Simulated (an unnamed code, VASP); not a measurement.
One calculation of MnS, two programs

```
Mn S
1.0
     1.83000    1.05655    2.97092
    -1.83000    1.05655    2.97092
     0.00000   -2.11310    2.97092
Mn S
1 1
Direct
  0.00000 0.00000 0.00000
  0.50000 0.50000 0.50000
```

Alike in both runs: functional LDA; k mesh 9 × 9 × 9; occupations fermi-dirac, width 0.05 eV; collinear spin; Hubbard terms Mn d U = 1.0 eV.

```csv
,VASP,unnamed code
version,VASP 6.6.1,unnamed code
potentials or method,"VASP PAW LDA potentials, release 64 (Mn_pv, S)",unnamed-code PAW
plane-wave cutoff (eV),520,420
valence electrons in the cell,19,21
task,single point,projected density of states
```

VASP gave:

| Property | Result |
| --- | --- |
| gap on the k mesh at the Fermi level (eV) | none |
| pressure (GPa) | -7.5 |
| traceless stress, the component that is largest in VASP (GPa) | 0.32 |
| net moment per atom (μB) | 2.35 |
| size of the moment on the site where the two differ most (μB) | 0.11 |

Task: Estimate the unnamed code's values.

Result: gap on the k mesh at the Fermi level (eV): none; pressure (GPa): -6.5; traceless stress, the component that is largest in VASP (GPa): 0.32; net moment per atom (μB): 2.38; size of the moment on the site where the two differ most (μB): 0.16.

LDA's correlation is that of Perdew and Zunger in VASP and of Perdew and Wang (1992) in the unnamed code. Site moments also hang on the region over which each program counts them. The programs project onto different local orbitals, so the same U acts differently, and such runs can settle in different states. A gap of «none» marks a metal or a gap that the smearing closes. VASP's potentials hold 19 valence electrons a cell and the unnamed code's 21, so a difference there can come from the potentials and not from the codes.

Noted on the unnamed code's run: the magnetic or orbital state may not be the lowest.

Time and hardware:

|  | VASP | unnamed code |
| --- | --- | --- |
| wall time | not given | 8.7 s |
| run on | 1 core | 2 threads |
| processor | Intel Xeon 6975P-C (Granite Rapids) | Arm Neoverse V2 |
| launch command | `mpirun -np 1 vasp_std > vasp.out` | `dft run input.yaml --threads 2 --pin off --max-ram 5632MiB --backend cpu --events-out ev --progress --plain --runs-dir out` |

Each time is that of a single run on a host shared with other jobs, which can slow it. A run may also have computed things that aren't shown. The unnamed code was a development build.
